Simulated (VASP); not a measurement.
# KI (Fm-3m) in VASP: notebook

The runs below take KI through elastic constants, with LDA.

Everything below comes from runs of VASP 6.6.1. Logs are shortened: lines on timing, memory, paths and dates and some standing lists are left out, and cuts for length are marked.

## (1) The cell of the first run

The structure is cubic, space group Fm-3m (No. 225). Conventional cell: a = 5.723 Å, b = 5.723 Å, c = 5.723 Å, α = 90.00°, β = 90.00°, γ = 90.00°. K (site symmetry m-3m) has 6 I at 2.86 Å within 3.8 Å. Within 3.8 Å of I (site symmetry m-3m) lie 6 K at 2.86 Å.

## (2) Elastic constants, LDA

The input, INCAR:

```
PREC = Accurate
ENCUT = 600
EDIFF = 1E-8
ISMEAR = 0
SIGMA = 0.01
LREAL = False
LASPH = True
NELM = 80
ALGO = Normal
ISIF = 3
LWAVE = False
LCHARG = False
IBRION = 6
NFREE = 2
POTIM = 0.015
NSW = 1
```

The input, KPOINTS:

```
regular mesh
0
Gamma
  6 6 6
```

The input, POSCAR:

```
KI
1.0
    0.0000000000      2.8616202782      2.8616202782
    2.8616202782      0.0000000000      2.8616202782
    2.8616202782      2.8616202782      0.0000000000
K I
1 1
Direct
    0.0000000000      0.0000000000      0.0000000000
    0.5000000000      0.5000000000      0.5000000000
```

Potentials or basis: VASP PAW LDA potentials, release 64 (K_sv, I).

Started as:

```console
cat potpaw_LDA.64/K_sv/POTCAR potpaw_LDA.64/I/POTCAR > POTCAR
mpirun -np 1 vasp_std > vasp.out
```

OUTCAR:

```text
PREC = Accurate
   ENCUT = 600
   EDIFF = 1E-8
   ISMEAR = 0
   LREAL = False
   LASPH = True
   NELM = 80
   ISIF = 3
   IBRION = 6
   NFREE = 2
   POTIM = 0.015
   NSW = 1

 ion  position               nearest neighbor table
   1  0.000  0.000  0.000-   2 2.86   2 2.86   2 2.86   2 2.86   2 2.86   2 2.86
   2  0.500  0.500  0.500-   1 2.86   1 2.86   1 2.86   1 2.86   1 2.86   1 2.86

  LATTYP: Found a face centered cubic cell.
 ALAT       =     5.7232405564

  Lattice vectors:

 A1 = (   0.0000000000,   2.8616202782,   2.8616202782)
 A2 = (   2.8616202782,   0.0000000000,   2.8616202782)
 A3 = (   2.8616202782,   2.8616202782,   0.0000000000)

Analysis of symmetry for initial positions (statically):
=====================================================================
 Subroutine PRICEL returns:
 Original cell was already a primitive cell.

 Routine SETGRP: Setting up the symmetry group for a
 face centered cubic supercell.

 Subroutine GETGRP returns: Found 48 space group operations
 (whereof 48 operations were pure point group operations)
 out of a pool of 48 trial point group operations.

The static configuration has the point symmetry O_h .

Analysis of symmetry for dynamics (positions and initial velocities):
=====================================================================
 Subroutine PRICEL returns:
 Original cell was already a primitive cell.

 Routine SETGRP: Setting up the symmetry group for a
 face centered cubic supercell.

 Subroutine GETGRP returns: Found 48 space group operations
 (whereof 48 operations were pure point group operations)
 out of a pool of 48 trial point group operations.

The dynamic configuration has the point symmetry O_h .

 Subroutine INISYM returns: Found 48 space group operations
 (whereof 48 operations are pure point group operations),
 and found     1 'primitive' translations

----------------------------------------------------------------------------------------

                                     Primitive cell

  volume of cell :      46.8669

  direct lattice vectors                    reciprocal lattice vectors
     0.000000000  2.861620278  2.861620278    -0.174726187  0.174726187  0.174726187
     2.861620278  0.000000000  2.861620278     0.174726187 -0.174726187  0.174726187
     2.861620278  2.861620278  0.000000000     0.174726187  0.174726187 -0.174726187

  length of vectors
     4.046942208  4.046942208  4.046942208     0.302634633  0.302634633  0.302634633

  position of ions in fractional coordinates (direct lattice)
     0.000000000  0.000000000  0.000000000
     0.500000000  0.500000000  0.500000000

  ion indices of the primitive-cell ions
   primitive index   ion index
                 1           1
                 2           2

----------------------------------------------------------------------------------------

 KPOINTS: regular mesh

Automatic generation of k-mesh.
 Grid dimensions read from file:
 generate k-points for:    6    6    6

 Generating k-lattice:

  Cartesian coordinates                     Fractional coordinates (reciprocal lattice)
    -0.029121031  0.029121031  0.029121031     0.166666667  0.000000000  0.000000000
     0.029121031 -0.029121031  0.029121031     0.000000000  0.166666667  0.000000000
     0.029121031  0.029121031 -0.029121031     0.000000000  0.000000000  0.166666667

  Length of vectors
     0.050439106  0.050439106  0.050439106

  Shift w.r.t. Gamma in fractional coordinates (k-lattice)
     0.000000000  0.000000000  0.000000000

 Subroutine IBZKPT returns following result:
 ===========================================

 Found     16 irreducible k-points:

 Following reciprocal coordinates:
            Coordinates               Weight
  0.000000  0.000000  0.000000      1.000000
  0.166667  0.000000  0.000000      8.000000
  0.333333  0.000000  0.000000      8.000000
  0.500000  0.000000  0.000000      4.000000
  0.166667  0.166667  0.000000      6.000000
  0.333333  0.166667  0.000000     24.000000
[... 8 lines left out ...]
 -0.333333  0.333333  0.166667     24.000000
 -0.333333  0.500000  0.166667     12.000000
   k-points           NKPTS =     16   k-points in BZ     NKDIM =     16   number of bands    NBANDS=     12
[... 33 lines left out ...]
   EFERMI_NEDOS =   21; number of points for ismear=-14 and -15
   IALGO  =     38    algorithm
   IMIX   =      4    mixing-type and parameters
     AMIX     =   0.40;   BMIX     =  1.00
     AMIX_MAG =   1.60;   BMIX_MAG =  1.00
  volume/ion in A,a.u.               =      23.43       158.14
  Fermi-wavevector in a.u.,A,eV,Ry     =   1.144176  2.162179 17.811913  1.309139
  Thomas-Fermi vector in A             =   2.280869
   LORBIT       =      0    0 simple, 1 ext, 2 COOP (PROOUT), +10 PAW based schemes
   GGA     = CA    functional components
   LHFCALC =     F    Hartree Fock is set to
   AEXX    =    0.0000 exact exchange contribution
   IVDW    =     0    specifies the selected vdW correction
   LEPSILON=     F    determine dielectric tensor
   LRPA    =     F    only Hartree local field effects (RPA)
 finite differences with symmetry
 non-spin polarized calculation
 Gauss-broadening in eV      SIGMA  =   0.01
  energy-cutoff  :      600.00
  volume of cell :       46.87
 maximum number of plane-waves:      1588
   NGX = 17   NGY = 17   NGZ = 17

--------------------------------------- Ionic step        1  -------------------------------------------

 number of electron      16.0000000 magnetization

 Free energy of the ion-electron system (eV)
  ---------------------------------------------------
  ext. energy  EPLUGINS =         0.00000000
  ---------------------------------------------------
  free energy    TOTEN  =        -4.27765836 eV

  energy without entropy =       -4.27765836  energy(sigma->0) =       -4.27765836

------------------------ aborting loop because EDIFF is reached ----------------------------------------

  FORCE on cell =-STRESS in cart. coord.  units (eV):
  Direction    XX          YY          ZZ          XY          YZ          ZX
  --------------------------------------------------------------------------------------
  -------------------------------------------------------------------------------------
  Total        8.9667158      8.9667158      8.9667158     -0.0000000      0.0000000      0.0000000
  in kB      306.5335230    306.5335230    306.5335230     -0.0000000      0.0000000      0.0000000
  external PRESSURE =     306.5335230 kB  Pullay stress =       0.0000000 kB
[... 89 lines left out ...]
  FREE ENERGIE OF THE ION-ELECTRON SYSTEM (eV)
  ---------------------------------------------------
  free  energy   TOTEN  =        -4.1317161118 eV

  energy  without entropy=       -4.1317161118  energy(sigma->0) =       -4.13171611

[... ionic steps 4 to 14 ...]

--------------------------------------- Ionic step       15  -------------------------------------------

 number of electron      16.0000000 magnetization

------------------------ aborting loop because EDIFF is reached ----------------------------------------
[... 67 lines left out ...]
--------------------------------------- Ionic step       17  -------------------------------------------

 number of electron      16.0000000 magnetization

 Free energy of the ion-electron system (eV)
  ---------------------------------------------------
  ext. energy  EPLUGINS =         0.00000000
  ---------------------------------------------------
  free energy    TOTEN  =        -4.27670149 eV

  energy without entropy =       -4.27670149  energy(sigma->0) =       -4.27670149

 E-fermi :   4.6967     XC(G=0): -10.3253

 val. band max:        4.6025919570   @ k =   0.0000   0.0000   0.0000
 cond. band min:       7.0824874589   @ k =   0.0000   0.5000   0.5000
 fundamental gap:      2.4798955019
 Fermi energy:         4.6966939539

 k-point     1 :       0.0000    0.0000    0.0000
  band No.  band energies     occupation
      1     -23.4797      2.00000
      2      -7.7669      2.00000
      3      -7.3204      2.00000
      4      -7.3204      2.00000
      5      -7.3197      2.00000
      6       4.6021      2.00000
      7       4.6021      2.00000
      8       4.6026      2.00000
      9       9.6412      0.00000
     10       9.6417      0.00000
     11       9.6417      0.00000
     12      10.5989      0.00000
[... 331 lines left out ...]
 k-point    24 :       0.0000   -0.3333    0.3333
  band No.  band energies     occupation
      1     -23.3923      2.00000
      2      -8.7210      2.00000
      3      -7.7626      2.00000
      4      -7.4105      2.00000
      5      -5.7522      2.00000
      6       1.9860      2.00000
      7       2.8096      2.00000
      8       3.2583      2.00000
      9       9.7026      0.00000
     10      12.1831      0.00000
     11      12.8176      0.00000
     12      13.0513      0.00000

 [... further k-points ...]
[... 5 lines left out ...]
  --------------------------------------------------------------------------------------
  -------------------------------------------------------------------------------------
  Total        8.9757544      8.9647506      8.9647506      0.0000000      0.0000000      0.0000000
  in kB      306.8425137    306.4663429    306.4663429      0.0000000      0.0000000      0.0000000
  external PRESSURE =     306.5917332 kB  Pullay stress =       0.0000000 kB
[... 17 lines left out ...]
  FREE ENERGIE OF THE ION-ELECTRON SYSTEM (eV)
  ---------------------------------------------------
  free  energy   TOTEN  =        -4.2767014946 eV

  energy  without entropy=       -4.2767014946  energy(sigma->0) =       -4.27670149

 INTERNAL STRAIN TENSORS FROM STRAINED CELLS
 ============================================

 INTERNAL STRAIN TENSOR FOR ION    1 for displacements in x,y,z  (eV/Angst):
          X           Y           Z          XY          YZ          ZX
  --------------------------------------------------------------------------------
  x     0.00000    -0.00000     0.00000    -0.00000    -0.00000     0.00000
  y     0.00000    -0.00000    -0.00000     0.00000    -0.00000     0.00000
  z    -0.00000     0.00000    -0.00000    -0.00000    -0.00000    -0.00000

 INTERNAL STRAIN TENSORS FROM DISPLACED ATOMS
 ============================================

 INTERNAL STRAIN TENSOR FOR ION    1 for displacements in x,y,z  (eV/Angst):
          X           Y           Z          XY          YZ          ZX
  --------------------------------------------------------------------------------
  x     0.00000     0.00000     0.00000     0.00000     0.00000     0.00000
  y     0.00000     0.00000     0.00000     0.00000     0.00000     0.00000
  z     0.00000     0.00000     0.00000     0.00000     0.00000     0.00000

 INTERNAL STRAIN TENSOR FOR ION    2 for displacements in x,y,z  (eV/Angst):
          X           Y           Z          XY          YZ          ZX
  --------------------------------------------------------------------------------
  x     0.00000     0.00000     0.00000     0.00000     0.00000     0.00000
  y     0.00000     0.00000     0.00000     0.00000     0.00000     0.00000
  z     0.00000     0.00000     0.00000     0.00000     0.00000     0.00000

 Eigenvectors and eigenvalues of the dynamical matrix
 ----------------------------------------------------

   1 f  =    8.339948 THz    52.401439 2PiTHz  278.190723 cm-1    34.491238 meV
             X         Y         Z           dx          dy          dz
      0.000000  0.000000  0.000000     0.874341    0.000000    0.000000
      2.861620  2.861620  2.861620    -0.485313    0.000000    0.000000
[... 21 lines left out ...]
   6 f/i=    0.000013 THz     0.000083 2PiTHz    0.000439 cm-1     0.000054 meV
             X         Y         Z           dx          dy          dz
      0.000000  0.000000  0.000000    -0.027161   -0.271429   -0.401394
      2.861620  2.861620  2.861620    -0.048934   -0.489007   -0.723152

--------------------------------------------------------------------------------------------------------

 ELASTIC MODULI CONTR FROM IONIC RELAXATION (kBar)
 Direction    XX          YY          ZZ          XY          YZ          ZX
 --------------------------------------------------------------------------------
 XX           0.0000      0.0000      0.0000      0.0000      0.0000      0.0000
 YY           0.0000      0.0000      0.0000      0.0000      0.0000      0.0000
 ZZ           0.0000      0.0000      0.0000      0.0000      0.0000      0.0000
 XY           0.0000      0.0000      0.0000      0.0000      0.0000      0.0000
 YZ           0.0000      0.0000      0.0000      0.0000      0.0000      0.0000
 ZX           0.0000      0.0000      0.0000      0.0000      0.0000      0.0000
 --------------------------------------------------------------------------------

 TOTAL ELASTIC MODULI (kBar)
 Direction    XX          YY          ZZ          XY          YZ          ZX
 --------------------------------------------------------------------------------
 XX        3018.1962    -28.3102    -28.3102     -0.0000     -0.0000     -0.0000
 YY         -28.3102   3018.1962    -28.3102     -0.0000     -0.0000      0.0000
 ZZ         -28.3102    -28.3102   3018.1962     -0.0000      0.0000      0.0000
 XY          -0.0000     -0.0000     -0.0000   -113.8717      0.0000      0.0000
 YZ          -0.0000     -0.0000      0.0000      0.0000   -113.8717      0.0000
 ZX          -0.0000      0.0000      0.0000      0.0000      0.0000   -113.8717
 --------------------------------------------------------------------------------
```

It took 3.2 min on 1 thread of AMD EPYC 9R45 (Zen 5), shared host; peak memory 0.2 GiB.

What came out:

* Elastic constants C11, C12, C44: 332, 28, -11 GPa
* Voigt bulk modulus: 129 GPa
* Highest phonon frequency at Γ, LO-TO splitting left out: 278 cm⁻¹

Phonon frequencies in cm⁻¹ (negative: imaginary):
| q point | frequencies |
| --- | --- |
| (0.000, 0.000, 0.000) | 0 0 0 278 278 278 |

Elastic tensor in Voigt notation (GPa, in the Cartesian axes of the cell as first typed):
```
332  28  28   0   0   0
 28 332  28   0   0   0
 28  28 332   0   0   0
  0   0   0 -11   0   0
  0   0   0   0 -11   0
  0   0   0   0   0 -11
```

Clamped-ion elastic tensor (GPa):
```
332  28  28   0   0   0
 28 332  28   0   0   0
 28  28 332   0   0   0
  0   0   0 -11   0   0
  0   0   0   0 -11   0
  0   0   0   0   0 -11
```

Pressure term: the cell is under a pressure of 30.7 GPa, the mean of the first three numbers on the first "in kB" line of OUTCAR. With IBRION = 6, VASP's tables follow a convention in which the nine constants of the upper-left block (C11, C12, …, C33) lack the cell's pressure, while stability, moduli and sound speeds follow from the slopes of stress against strain, which include it. So 30.7 GPa was added to those nine, and the others, such as C44, are unchanged. That makes C11 332 GPa in place of 302, and the Voigt bulk modulus 129 GPa in place of 99. The table in the OUTCAR excerpt is as VASP printed it.

Caveat: the cell is under stress, which shifts elastic constants; the elastic tensor has a negative eigenvalue, so either the cell is unstable as it stands or the mesh is too thin; spin-orbit coupling is left out, which moves the levels of the heavy elements.

## (3) Elastic constants, LDA

This run uses another cell than the first one, of 39.70 Å³/atom, 1.694 times its volume.

The input, INCAR:

```
ALGO = Normal
EDIFF = 1E-8
ENCUT = 600
GGA = CA
IBRION = 6
ISIF = 3
ISMEAR = 0
LASPH = T
LCHARG = F
LREAL = F
LWAVE = F
NBANDS = 15
NELM = 60
NFREE = 2
NSW = 1
POTIM = 0.015
PREC = Accurate
SIGMA = 0.01
```

The input, KPOINTS:

```
k-points
0
Gamma
  6 6 6
```

The input, POSCAR:

```
KI
1.0
    0.0000000000      3.4114741204      3.4114741204
    3.4114741204      0.0000000000      3.4114741204
    3.4114741204      3.4114741204      0.0000000000
K I
1 1
Direct
    0.0000000000      0.0000000000      0.0000000000
    0.5000000000      0.5000000000      0.5000000000
```

Potentials or basis: VASP PAW LDA potentials, release 64 (K_sv, I).

Started as:

```console
cat potpaw_LDA.64/K_sv/POTCAR potpaw_LDA.64/I/POTCAR > POTCAR
mpirun -np 1 vasp_std > vasp.out
```

Run time: 8.1 min. Hardware: 1 thread of AMD EPYC 9R45 (Zen 5), shared host; peak memory 0.28 GiB.

Results (log left out):

| Property | Result |
| --- | --- |
| Elastic constants C11, C12, C44 | 41, 4, 4 GPa |
| Voigt bulk modulus | 16 GPa |
| Highest phonon frequency at Γ, LO-TO splitting left out | 115 cm⁻¹ |

Phonon frequencies in cm⁻¹ (negative: imaginary):
| q point | frequencies |
| --- | --- |
| (0.000, 0.000, 0.000) | 0 0 0 115 115 115 |

Elastic tensor in Voigt notation (GPa, in the Cartesian axes of the cell as first typed):
```
41  4  4  0  0  0
 4 41  4  0  0  0
 4  4 41  0  0  0
 0  0  0  4  0  0
 0  0  0  0  4  0
 0  0  0  0  0  4
```

Clamped-ion elastic tensor (GPa):
```
41  4  4  0  0  0
 4 41  4  0  0  0
 4  4 41  0  0  0
 0  0  0  4  0  0
 0  0  0  0  4  0
 0  0  0  0  0  4
```

Caveat: spin-orbit coupling is left out, which moves the levels of the heavy elements.
